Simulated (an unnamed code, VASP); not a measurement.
# Two plane-wave programs on Li2O

```xyz
3
Lattice="0.0000 2.3961 2.3961 2.3095 0.0866 2.3095 2.3095 2.3095 0.0866" Properties=species:S:1:pos:R:3 pbc="T T T"
Li    1.1547    1.1981    1.1981
Li    3.4642    3.5942    3.5942
O     0.0000    0.0000    0.0000
```

Change from the starting cell: strain +0.0750 x Voigt [0, 0, 0, 1, 0, 0], atoms carried along.

Alike in both runs: task single point; functional PBE; k mesh 8 × 8 × 8; occupations gaussian, width 0.05 eV; no spin polarisation.

|  | VASP | unnamed code |
| --- | --- | --- |
| version | VASP 6.6.1 | unnamed code |
| potentials or method | VASP PAW PBE potentials, release 64 (Li_sv, O), cutoff 750 eV | scalar-relativistic, plane waves, PAW |
| valence electrons in the cell | 12 | 12 |

VASP gave:

```
gap on the k mesh at the Fermi level (eV)                     : 4.86
least direct gap on the mesh (eV)                             : 5.10
pressure (GPa)                                                : 0.6
traceless stress, the component that is largest in VASP (GPa) : -4.32
rms of the force components (eV/Å)                            : 0.008
```

Q: What did the unnamed code give for the same quantities?

A: gap on the k mesh at the Fermi level (eV): 4.88; least direct gap on the mesh (eV): 5.10; pressure (GPa): 0.9; traceless stress, the component that is largest in VASP (GPa): -4.25; rms of the force components (eV/Å): 0.003.

Atom by atom the forces differ by 0.004 eV/Å (rms over components).

Cost of the runs:

- unnamed code: 1.9 s of wall time on 1 thread of an Arm Neoverse V1, started by `dft run input.yaml --threads 1 --pin off --max-ram 2560MiB --backend cpu --events-out ev --progress --plain --runs-dir out`.

Each run was timed once on a host shared with other jobs, which can slow it. A run may also have computed things that aren't shown. The unnamed code was a development build. These times show the scale of the cost.
